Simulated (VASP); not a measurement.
## InGa3N4: single point with PBE

InGa3N4:

```
CELL_PARAMETERS angstrom
3.32732 0.00000 0.00000
0.00000 3.32732 0.00000
0.00000 0.00000 9.48718
ATOMIC_POSITIONS crystal
In 0.00000 0.00000 0.00000
Ga 0.50000 0.50000 0.26386
Ga 0.00000 0.00000 0.50000
Ga 0.50000 0.50000 0.73614
N 0.50000 0.00000 0.14718
N 0.00000 0.50000 0.38206
N 0.50000 0.00000 0.61794
N 0.00000 0.50000 0.85282
```

```yaml
Program: VASP 6.6.1
Task: single point
Functional: PBE
Potentials_or_basis: VASP PAW PBE potentials, release 64 (In_d, Ga_d, N)
Cutoff: 600 eV
k_mesh: 8 × 8 × 4
Occupations: gaussian, width 0.02 eV
Spin: no spin polarisation
```

The pressure is -4.3 GPa. The band gap on the k mesh is 0.59 eV.

Forces on the atoms (eV/Å):
```
In   0.000  0.000  0.000
Ga   0.000  0.000  0.002
Ga   0.000  0.000  0.000
Ga   0.000  0.000 -0.002
N    0.000  0.000  0.002
N    0.000  0.000  0.002
N    0.000  0.000 -0.002
N    0.000  0.000 -0.002
```

Levels at points of the mesh, in eV from the valence-band top:
```tsv
k point	band 32	band 33	band 34	band 35	band 36	band 37	band 38	band 39	band 40	band 41
(0.00, 0.00, 0.00)	-1.15	-1.15	-0.19	0.00	0.00	0.59	3.21	3.77	3.91	5.85
(0.50, 0.00, 0.00)	-1.17	-1.15	-0.94	-0.90	-0.37	3.44	3.62	5.27	5.37	6.30
(0.50, 0.50, 0.00)	-3.26	-2.61	-2.43	-2.43	-2.23	3.11	3.11	5.74	5.83	5.83
(0.00, 0.00, 0.50)	-1.69	-0.62	-0.62	-0.25	-0.25	2.04	2.40	3.59	3.86	5.84
(0.50, 0.00, 0.50)	-1.69	-1.19	-1.17	-1.15	-0.37	3.99	4.12	4.65	4.77	6.62
(0.50, 0.50, 0.50)	-2.85	-2.82	-2.82	-2.76	-2.61	4.00	4.00	4.48	4.48	6.03
```

It took 3.2 min on 1 thread of Intel(R) Xeon(R) Platinum 8488C (Sapphire Rapids), on a shared host, peak memory 0.38 GiB.

Caveat: the cell stands under tension; spin-orbit coupling is left out, which moves the levels of the heavy elements.
